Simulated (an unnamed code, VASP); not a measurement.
# One calculation of InAs, two programs

POSCAR

```
InAs
1.0
    0.0980939371      3.0610466959      3.0610466959
    3.0610466959      0.0980939371      3.0610466959
    3.0610466959      3.0610466959      0.0980939371
In As
1 1
Direct
    0.0027203211      0.0027203211      0.0027203211
    0.2472796789      0.2472796789      0.2472796789
```

File INCAR.step1:

```
PREC     = Accurate       # precision mode
ENCUT    = 520            # plane-wave cutoff, eV
ISMEAR   = -1             # smearing method
SIGMA    = 0.02           # smearing width, eV
LREAL    = F              # projectors in reciprocal space
LASPH    = T              # aspherical terms in the spheres
NELM     = 150            # most SCF steps
MAGMOM   = 0 0 0 0 0 0    # initial moments
LSORBIT  = T              # spin-orbit coupling
GGA_COMPAT= F            
NBANDS   = 30             # bands
GGA      = PE             # functional
ALGO     = Normal         # electronic algorithm
EDIFF    = 1E-4           # SCF threshold, eV
LWAVE    = T              # write WAVECAR
LCHARG   = F              # write CHGCAR
```

Contents of INCAR.step2:

```
PREC     = Accurate       # precision mode
ENCUT    = 520            # plane-wave cutoff, eV
EDIFF    = 1E-6           # SCF threshold, eV
ISMEAR   = -1             # smearing method
SIGMA    = 0.02           # smearing width, eV
LREAL    = F              # projectors in reciprocal space
LASPH    = T              # aspherical terms in the spheres
NELM     = 150            # most SCF steps
ALGO     = Normal         # electronic algorithm
ISIF     = 2              # what is computed and relaxed
LWAVE    = F              # write WAVECAR
LCHARG   = T              # write CHGCAR
MAGMOM   = 0 0 0 0 0 0    # initial moments
LORBIT   = 11             # projections on sites
LSORBIT  = T              # spin-orbit coupling
GGA_COMPAT= F            
LORBMOM  = T            
METAGGA  = R2SCAN         # meta-GGA
LMIXTAU  = T            
LVHAR    = T            
NBANDS   = 30             # bands
ISTART   = 1
```

Contents of KPOINTS:

```
regular mesh
0
Gamma
  8 8 8
```

Input for the unnamed code:

```yaml
crystal:
  lattice:
    - [0.0980939371, 3.0610466959, 3.0610466959]
    - [3.0610466959, 0.0980939371, 3.0610466959]
    - [3.0610466959, 3.0610466959, 0.0980939371]
  atoms:
    - { symbol: In, position: [0.0027203211, 0.0027203211, 0.0027203211] }
    - { symbol: As, position: [0.2472796789, 0.2472796789, 0.2472796789] }
kpoints:
  mp_grid: { grid: [8, 8, 8] }
  band_path:
    path:
      - [0.0, 0.0, 0.0]
      - [-0.5, -0.5, 0.0]
      - [-0.375, -0.375, 0.25]
      - [-0.375, 0.0, 0.375]
      - [0.0, 0.0, 0.5]
      - [-0.5, -0.25, 0.25]
      - [-0.022868, -0.022868, -0.022868]
    npoints: 1
hamiltonian:
  xc: r2scan
scf:
  occupations: { method: fermi_dirac, width: 0.02 }
  n_extra_bands: 8
magnetization:
  noncollinear: true
  spin_orbit: true
output:
  forces: true
  stress: true
  eigenvalues: true
```

Change from the starting cell: epitaxial_111 strain -3.0%.

Alike in both runs: task single point; functional r2SCAN; k mesh 8 × 8 × 8; occupations fermi-dirac, width 0.02 eV; non-collinear spin, spin-orbit coupling.

|  | VASP | unnamed code |
| --- | --- | --- |
| version | VASP 6.6.1 | unnamed code |
| potentials or method | VASP PAW PBE potentials, release 64 (In_d, As) | plane waves, PAW |
| plane-wave cutoff (eV) | 520 | 500 |
| valence electrons in the cell | 18 | 28 |

|  | VASP | unnamed code | unnamed code less VASP |
| --- | --- | --- | --- |
| pressure (GPa) | 2.7 | 2.6 | -0.03 |
| traceless stress, the component that is largest in VASP (GPa) | -1.34 | -1.34 | +0.007 |

VASP's potentials were made for PBE, not for r2SCAN. VASP's potentials hold 18 valence electrons a cell and the unnamed code's 28, so a difference there can come from the potentials and not from the codes.

Cost of the runs:

|  | unnamed code | VASP |
| --- | --- | --- |
| wall time | 7 s | not given |
| run on | 2 threads | 1 core |
| processor | AMD EPYC 7R13 (Zen 3) | Intel Xeon Platinum 8488C (Sapphire Rapids) |
| GPUs | 1 NVIDIA H100 GPU | none |
| launch command | not recorded | `mpirun -np 1 vasp_ncl > vasp.out` |

Each time is that of a single run on a host shared with other jobs, which can slow it. A run may also have computed things that aren't shown. The unnamed code was a development build. These times show the scale of the cost.
